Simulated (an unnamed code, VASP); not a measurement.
# InP in VASP and in the unnamed code

```
In P
1.0
     0.00000    2.93050    2.93050
     2.93050    0.00000    2.93050
     2.93050    2.93050    0.00000
In P
1 1
Direct
  0.00402 0.00195 0.99269
  0.23511 0.24276 0.27710
```

Alike in both runs: task single point; functional PBE; k mesh 3 × 3 × 3; no spin polarisation.

|  | VASP | unnamed code |
| --- | --- | --- |
| version | VASP 6.6.1 | unnamed code |
| potentials or method | VASP PAW PBE potentials, release 64 (In_d, P), cutoff 500 eV | plane waves, PAW |
| occupations | methfessel-paxton of order 1, width 0.1 eV | methfessel-paxton of order 1 |
| valence electrons in the cell | 18 | 18 |

|  | VASP | unnamed code | unnamed code less VASP |
| --- | --- | --- | --- |
| rms of the force components (eV/Å) | 0.698 | 0.705 | +0.0068 |

Atom by atom the forces differ by 0.008 eV/Å (rms over components).

The k mesh is coarse, so the values compare programs but aren't converged.
